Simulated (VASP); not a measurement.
# SiN (Pnnm) in VASP: single point with PBE

Aim: the single point of SiN with PBE.

All numbers are computed with VASP 6.6.1; they aren't measurements. Logs are shortened: lines on timing, memory, paths and dates and some standing lists are left out, and cuts for length are marked.

## 1. The cell of the first run

Symmetry: Pnnm, No. 58, orthorhombic system. Conventional cell: a = 4.830 Å, b = 7.274 Å, c = 2.904 Å, α = 90.00°, β = 90.00°, γ = 90.00°. Si (site symmetry m) has 3 N at 1.75 to 1.76 Å and 1 Si at 2.37 Å within 2.4 Å. Within 2.3 Å of N (site symmetry m) lie 3 Si at 1.75 to 1.76 Å.

## 2. Single point, PBE

Contents of INCAR:

```
SYSTEM = SiN
PREC = Accurate
ENCUT = 600
EDIFF = 1E-6
ISMEAR = 0
SIGMA = 0.1
LREAL = .FALSE.
LASPH = .TRUE.
NELM = 120
ALGO = Normal
ISIF = 2
LWAVE = .FALSE.
LCHARG = .TRUE.
GGA = PE
LELF = .TRUE.
LVHAR = .TRUE.
NBANDS = 28
GGA_COMPAT = .FALSE.
```

Contents of KPOINTS:

```
Automatic mesh
0
G
  4 4 2
  0 0 0
```

Contents of POSCAR:

```
SiN
1.0
    0.0000000000      0.0000000000      2.9035493805
    4.8301526848      0.0000000000      0.0000000000
    0.0000000000      7.2742386321      0.0000000000
Si N
4 4
Direct
    0.0000000000      0.9628111454      0.8389348805
    0.5000000000      0.4628111454      0.6610651195
    0.0000000000      0.0371888546      0.1610651195
    0.5000000000      0.5371888546      0.3389348805
    0.0000000000      0.2837904855      0.7243316361
    0.5000000000      0.7837904855      0.7756683639
    0.0000000000      0.7162095145      0.2756683639
    0.5000000000      0.2162095145      0.2243316361
```

Potentials or basis: VASP PAW PBE potentials, release 64 (Si, N).

Started as:

```console
$ cat potpaw_PBE.64/Si/POTCAR potpaw_PBE.64/N/POTCAR > POTCAR
$ mpirun -np 1 vasp_std > vasp.out
```

OUTCAR:

```text
SYSTEM = SiN
   PREC = Accurate
   ENCUT = 600
   EDIFF = 1E-6
   ISMEAR = 0
   LREAL = .FALSE.
   LASPH = .TRUE.
   NELM = 120
   ISIF = 2
   GGA = PE

 ion  position               nearest neighbor table
   1  0.000  0.963  0.839-   6 1.75   6 1.75   5 1.76   3 2.37   2 3.10   2 3.10   2 3.10   2 3.10

   2  0.500  0.463  0.661-   5 1.75   5 1.75   6 1.76   4 2.37   1 3.10   1 3.10   1 3.10   1 3.10

   3  0.000  0.037  0.161-   8 1.75   8 1.75   7 1.76   1 2.37   4 3.10   4 3.10   4 3.10   4 3.10

   4  0.500  0.537  0.339-   7 1.75   7 1.75   8 1.76   2 2.37   3 3.10   3 3.10   3 3.10   3 3.10

   5  0.000  0.284  0.724-   2 1.75   2 1.75   1 1.76
   6  0.500  0.784  0.776-   1 1.75   1 1.75   2 1.76
   7  0.000  0.716  0.276-   4 1.75   4 1.75   3 1.76
   8  0.500  0.216  0.224-   3 1.75   3 1.75   4 1.76

  LATTYP: Found a simple orthorhombic cell.
 ALAT       =     2.9035493805
 B/A-ratio  =     1.6635338518
 C/A-ratio  =     2.5052918614

  Lattice vectors:

 A1 = (   0.0000000000,   0.0000000000,   2.9035493805)
 A2 = (   4.8301526848,   0.0000000000,   0.0000000000)
 A3 = (   0.0000000000,   7.2742386321,   0.0000000000)

Analysis of symmetry for initial positions (statically):
=====================================================================
 Subroutine PRICEL returns:
 Original cell was already a primitive cell.

 Routine SETGRP: Setting up the symmetry group for a
 simple orthorhombic supercell.

 Subroutine GETGRP returns: Found  8 space group operations
 (whereof  4 operations were pure point group operations)
 out of a pool of  8 trial point group operations.

The static configuration has the point symmetry C_2h.
 The point group associated with its full space group is D_2h.

Analysis of symmetry for dynamics (positions and initial velocities):
=====================================================================
 Subroutine PRICEL returns:
 Original cell was already a primitive cell.

 Routine SETGRP: Setting up the symmetry group for a
 simple orthorhombic supercell.

 Subroutine GETGRP returns: Found  8 space group operations
 (whereof  4 operations were pure point group operations)
 out of a pool of  8 trial point group operations.

The dynamic configuration has the point symmetry C_2h.
 The point group associated with its full space group is D_2h.

 Subroutine INISYM returns: Found  8 space group operations
 (whereof  4 operations are pure point group operations),
 and found     1 'primitive' translations

----------------------------------------------------------------------------------------

                                     Primitive cell

  volume of cell :     102.0182

  direct lattice vectors                    reciprocal lattice vectors
     0.000000000  0.000000000  2.903549380     0.000000000  0.000000000  0.344406059
     4.830152685  0.000000000  0.000000000     0.207032793  0.000000000  0.000000000
     0.000000000  7.274238632  0.000000000     0.000000000  0.137471432  0.000000000

  length of vectors
     2.903549380  4.830152685  7.274238632     0.344406059  0.207032793  0.137471432

  position of ions in fractional coordinates (direct lattice)
     0.000000000  0.962811145  0.838934880
     0.500000000  0.462811145  0.661065120
     0.000000000  0.037188855  0.161065120
     0.500000000  0.537188855  0.338934880
     0.000000000  0.283790485  0.724331636
     0.500000000  0.783790485  0.775668364
     0.000000000  0.716209515  0.275668364
     0.500000000  0.216209515  0.224331636

  ion indices of the primitive-cell ions
   primitive index   ion index
                 1           1
                 2           2
                 3           3
                 4           4
                 5           5
                 6           6
                 7           7
                 8           8

----------------------------------------------------------------------------------------

 KPOINTS: Automatic mesh

Automatic generation of k-mesh.
 Grid dimensions read from file:
 generate k-points for:    4    4    2

 Generating k-lattice:

  Cartesian coordinates                     Fractional coordinates (reciprocal lattice)
     0.000000000  0.000000000  0.086101515     0.250000000  0.000000000  0.000000000
     0.051758198  0.000000000  0.000000000     0.000000000  0.250000000  0.000000000
     0.000000000  0.068735716  0.000000000     0.000000000  0.000000000  0.500000000

  Length of vectors
     0.086101515  0.051758198  0.068735716

  Shift w.r.t. Gamma in fractional coordinates (k-lattice)
     0.000000000  0.000000000  0.000000000

 Subroutine IBZKPT returns following result:
 ===========================================

 Found     18 irreducible k-points:

 Following reciprocal coordinates:
            Coordinates               Weight
  0.000000  0.000000  0.000000      1.000000
  0.250000  0.000000  0.000000      2.000000
  0.500000  0.000000  0.000000      1.000000
  0.000000  0.250000  0.000000      2.000000
  0.250000  0.250000  0.000000      4.000000
  0.500000  0.250000  0.000000      2.000000
[... 10 lines left out ...]
  0.250000  0.500000  0.500000      2.000000
  0.500000  0.500000  0.500000      1.000000
   k-points           NKPTS =     18   k-points in BZ     NKDIM =     18   number of bands    NBANDS=     28
   number of dos      NEDOS =    301   number of ions     NIONS =      8
   total plane-waves  NPLWV =  57600
   dimension x,y,z NGX =    24 NGY =   40 NGZ =   60
   dimension x,y,z NGXF=    48 NGYF=   80 NGZF=  120
   ions per type =               4   4
   NGX,Y,Z   is equivalent  to a cutoff of  13.74, 13.77, 13.71 a.u.
   NGXF,Y,Z  is equivalent  to a cutoff of  27.48, 27.53, 27.42 a.u.
 SYSTEM =  SiN
   PREC   = accura    normal or accurate (medium, high low for compatibility)
   ISTART =      0    job   : 0-new  1-cont  2-samecut
   ICHARG =      2    charge: 1-file 2-atom 10-const
   ISPIN  =      1    spin polarized calculation?
   LNONCOLLINEAR =      F non collinear calculations
   LSORBIT =      F    spin-orbit coupling
   LASPH  =      T    aspherical Exc in radial PAW
   ENCUT  =  600.0 eV  44.10 Ry    6.64 a.u.   5.80  9.65 14.53*2*pi/ulx,y,z
   NELM   =    120;   NELMIN=  2; NELMDL= -5     # of ELM steps
   EDIFF  = 0.1E-05   stopping-criterion for ELM
   LREAL  =      F    real-space projection
   EDIFFG = 0.1E-04   stopping-criterion for IOM
   NSW    =      0    number of steps for IOM
   IBRION =     -1    ionic relax: 0-MD 1-quasi-New 2-CG
   NFREE  =      0    steps in history (QN), initial steepest desc. (CG)
   ISIF   =      2    stress and relaxation
   ISYM   =      2    0-nonsym 1-usesym 2-fastsym
   POTIM  = 0.5000    time-step for ionic-motion
   TEBEG  =    0.0;   TEEND  =   0.0 temperature during run
   PSTRESS=    0.0 pullay stress
   NELECT =      36.0000    total number of electrons
   NUPDOWN=      -1.0000    fix difference up-down
   EMIN   =  10.00;   EMAX   =-10.00  energy-range for DOS
   EFERMI =   0.00;   METHOD = LEGACY
   ISMEAR =     0;   SIGMA  =   0.10  broadening in eV -4-tet -1-fermi 0-gaus
   EFERMI_NEDOS =   21; number of points for ismear=-14 and -15
   IALGO  =     38    algorithm
   IMIX   =      4    mixing-type and parameters
     AMIX     =   0.40;   BMIX     =  1.00
     AMIX_MAG =   1.60;   BMIX_MAG =  1.00
  volume/ion in A,a.u.               =      12.75        86.06
  Fermi-wavevector in a.u.,A,eV,Ry     =   1.156866  2.186160 18.209212  1.338339
  Thomas-Fermi vector in A             =   2.293483
   LORBIT       =      0    0 simple, 1 ext, 2 COOP (PROOUT), +10 PAW based schemes
   GGA     = PE    functional components
   LHFCALC =     F    Hartree Fock is set to
   AEXX    =    0.0000 exact exchange contribution
   IVDW    =     0    specifies the selected vdW correction
   LEPSILON=     F    determine dielectric tensor
   LRPA    =     F    only Hartree local field effects (RPA)
 non-spin polarized calculation
 Gauss-broadening in eV      SIGMA  =   0.10
  energy-cutoff  :      600.00
  volume of cell :      102.02
 maximum number of plane-waves:      3436
 NGX is ok and might be reduce to    24

 number of electron      35.9999994 magnetization

 Free energy of the ion-electron system (eV)
  ---------------------------------------------------
  ext. energy  EPLUGINS =         0.00000000
  ---------------------------------------------------
  free energy    TOTEN  =       -61.74755430 eV

  energy without entropy =      -61.74755430  energy(sigma->0) =      -61.74755430

 E-fermi :   6.7816     XC(G=0):  -9.9445

 val. band max:        6.2976787086   @ k =   0.0000   0.0000   0.0000
 cond. band min:       7.9264113409   @ k =   0.5000   0.5000   0.0000
 fundamental gap:      1.6287326323
 Fermi energy:         6.7816346958

 k-point     1 :       0.0000    0.0000    0.0000
  band No.  band energies     occupation
      1     -11.9992      2.00000
      2     -11.6222      2.00000
      3      -9.3860      2.00000
      4      -9.3738      2.00000
      5      -4.6728      2.00000
      6      -3.3095      2.00000
[... 20 lines left out ...]
     27      14.1080      0.00000
     28      14.3381      0.00000

 k-point     2 :       0.2500    0.0000    0.0000
  band No.  band energies     occupation
      1     -11.2692      2.00000
      2     -10.9366      2.00000
      3      -9.1003      2.00000
      4      -9.0908      2.00000
      5      -4.0350      2.00000
      6      -2.6538      2.00000
[... 20 lines left out ...]
     27      13.8236      0.00000
     28      13.9453      0.00000

 k-point     3 :       0.5000    0.0000    0.0000
  band No.  band energies     occupation
      1      -9.6147      2.00000
      2      -9.6147      2.00000
      3      -9.4549      2.00000
      4      -9.4549      2.00000
      5      -2.9506      2.00000
      6      -2.9506      2.00000
[... 20 lines left out ...]
     27      14.0345      0.00000
     28      14.0345      0.00000

 k-point     4 :       0.0000    0.2500    0.0000
  band No.  band energies     occupation
      1     -11.7402      2.00000
      2     -11.3740      2.00000
      3     -10.0195      2.00000
      4      -9.7950      2.00000
      5      -3.9722      2.00000
      6      -2.5081      2.00000
[... 20 lines left out ...]
     27      14.0997      0.00000
     28      14.3516      0.00000

 k-point     5 :       0.2500    0.2500    0.0000
  band No.  band energies     occupation
      1     -11.0350      2.00000
      2     -10.7170      2.00000
      3      -9.5681      2.00000
      4      -9.4090      2.00000
      5      -3.5620      2.00000
      6      -2.4413      2.00000
[... 20 lines left out ...]
     27      13.6762      0.00000
     28      14.0299      0.00000

 k-point     6 :       0.5000    0.2500    0.0000
  band No.  band energies     occupation
      1      -9.5531      2.00000
      2      -9.5531      2.00000
      3      -9.4322      2.00000
      4      -9.4322      2.00000
      5      -3.4369      2.00000
      6      -3.4369      2.00000
[... 277 lines left out ...]
      5      -3.5135      2.00000
      6      -3.5135      2.00000
[... 20 lines left out ...]
     27      13.7118      0.00000
     28      13.7118      0.00000

 k-point    16 :       0.0000    0.5000    0.5000
  band No.  band energies     occupation
      1     -10.9582      2.00000
      2     -10.9582      2.00000
      3     -10.7461      2.00000
      4     -10.7461      2.00000
      5      -2.3594      2.00000
      6      -2.3594      2.00000
[... 20 lines left out ...]
     27      14.0514      0.00000
     28      14.0514      0.00000

 k-point    17 :       0.2500    0.5000    0.5000
  band No.  band energies     occupation
      1     -10.3468      2.00000
      2     -10.3468      2.00000
      3     -10.1738      2.00000
      4     -10.1738      2.00000
      5      -2.5319      2.00000
      6      -2.5319      2.00000
[... 20 lines left out ...]
     27      13.9060      0.00000
     28      13.9060      0.00000

 k-point    18 :       0.5000    0.5000    0.5000
  band No.  band energies     occupation
      1      -9.4955      2.00000
      2      -9.4955      2.00000
      3      -9.3997      2.00000
      4      -9.3997      2.00000
      5      -3.9081      2.00000
      6      -3.9081      2.00000
[... 20 lines left out ...]
     27      13.6400      0.00000
     28      13.6400      0.00000

------------------------ aborting loop because EDIFF is reached ----------------------------------------

  FORCE on cell =-STRESS in cart. coord.  units (eV):
  Direction    XX          YY          ZZ          XY          YZ          ZX
  --------------------------------------------------------------------------------------
  -------------------------------------------------------------------------------------
  Total       -0.3536773     -0.1694093     -0.1109233      0.0000000      0.0000000      0.0000000
  in kB       -5.5544384     -2.6605432     -1.7420298      0.0000000      0.0000000      0.0000000
  external PRESSURE =      -3.3190038 kB  Pullay stress =       0.0000000 kB

 VOLUME and BASIS-vectors are now :
 -----------------------------------------------------------------------------
  energy-cutoff  :      600.00
  volume of cell :      102.02
      direct lattice vectors                 reciprocal lattice vectors
     0.000000000  0.000000000  2.903549380     0.000000000  0.000000000  0.344406059
     4.830152685  0.000000000  0.000000000     0.207032793  0.000000000  0.000000000
     0.000000000  7.274238632  0.000000000     0.000000000  0.137471432  0.000000000

 POSITION                                       TOTAL-FORCE (eV/Angst)
 -----------------------------------------------------------------------------------
      4.65052      6.10261      0.00000        -0.010058     -0.012688      0.000000
      2.23545      4.80875      1.45177        -0.010058      0.012688      0.000000
      0.17963      1.17163      0.00000         0.010058      0.012688      0.000000
      2.59470      2.46549      1.45177         0.010058     -0.012688      0.000000
      1.37075      5.26896      0.00000         0.012182     -0.009135      0.000000
      3.78583      5.64240      1.45177         0.012182      0.009135      0.000000
      3.45940      2.00528      0.00000        -0.012182      0.009135      0.000000
      1.04432      1.63184      1.45177        -0.012182     -0.009135     -0.000000
 -----------------------------------------------------------------------------------
    total drift:                               -0.000000      0.000000      0.000000

  FREE ENERGIE OF THE ION-ELECTRON SYSTEM (eV)
  ---------------------------------------------------
  free  energy   TOTEN  =       -61.7475542971 eV

  energy  without entropy=      -61.7475542971  energy(sigma->0) =      -61.74755430
```

Wall time 41 s (1 thread of Intel Xeon (Emerald Rapids), shared host); peak memory 0.24 GiB.

Results:

```
Free energy            : -61.7476 eV
Pressure               : -0.3 GPa
Largest force          : 0.016 eV/Å
Band gap on the k mesh : 1.63 eV (least direct gap 2.30 eV)
```

Forces in eV/Å, atoms in the order of the input:
```
Si  -0.010 -0.013  0.000
Si  -0.010  0.013  0.000
Si   0.010  0.013  0.000
Si   0.010 -0.013  0.000
N    0.012 -0.009  0.000
N    0.012  0.009  0.000
N   -0.012  0.009  0.000
N   -0.012 -0.009  0.000
```

Stress tensor (GPa, compression positive):
```
-0.56  0.00  0.00
 0.00 -0.27  0.00
 0.00  0.00 -0.17
```

Caveat: the k points lie up to 0.54 Å⁻¹ apart.
